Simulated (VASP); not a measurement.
A run of VASP 6.6.1 is set up as follows.

The input INCAR:

```
SYSTEM = IrBr2F
ALGO = Normal
EDIFF = 1E-6
ENCUT = 600
GGA = PE
GGA_COMPAT = .FALSE.
ISIF = 2
ISMEAR = 0
ISPIN = 2
LASPH = .TRUE.
LCHARG = .FALSE.
LMAXMIX = 4
LORBIT = 11
LREAL = .FALSE.
LWAVE = .FALSE.
MAGMOM = 1 0 0 0
NBANDS = 27
NELM = 200
PREC = Accurate
SIGMA = 0.15
```

File KPOINTS:

```
k-points
0
G
  4 4 2
  0 0 0
```

POSCAR

```
IrBr2F
1.0
    3.2036555703      0.0000000000      0.0000000000
    0.0000000000      3.2036555703      0.0000000000
    0.0000000000      0.0000000000      6.7084973526
Ir Br F
1 2 1
Direct
    0.0000000000      0.0000000000      0.5000000000
    0.5000000000      0.5000000000      0.2665994959
    0.5000000000      0.5000000000      0.7334005041
    0.0000000000      0.0000000000      0.0000000000
```

Potentials or basis: VASP PAW PBE potentials, release 64 (Ir, Br, F).

The run is started by

```sh
$ cat potpaw_PBE.64/Ir/POTCAR potpaw_PBE.64/Br/POTCAR potpaw_PBE.64/F/POTCAR > POTCAR
$ mpirun -np 1 vasp_std > vasp.out
```

Q: Predict the largest force.

A: 0.063 eV/Å.

Q: What does it give for the pressure?

A: -0.3 GPa.

Q: Predict the net moment.

A: 0.00 μB per cell.

Q: What does it give for the band gap on the k mesh?

A: Zero (filled and empty bands overlap).

Stress tensor (GPa, compression positive):
```
-0.37  0.00  0.00
 0.00 -0.37  0.00
 0.00  0.00 -0.12
```

Caveat: the k points lie up to 0.49 Å⁻¹ apart, too coarse for converged energies and pressures of a metal; spin-orbit coupling is left out, which moves the levels of the heavy elements.

Cost: the PBE single point behind this (4 atoms in its input) needed 72 s (wall time) on one MPI rank of Intel Xeon 8481C. The host was shared, so the time is rough.
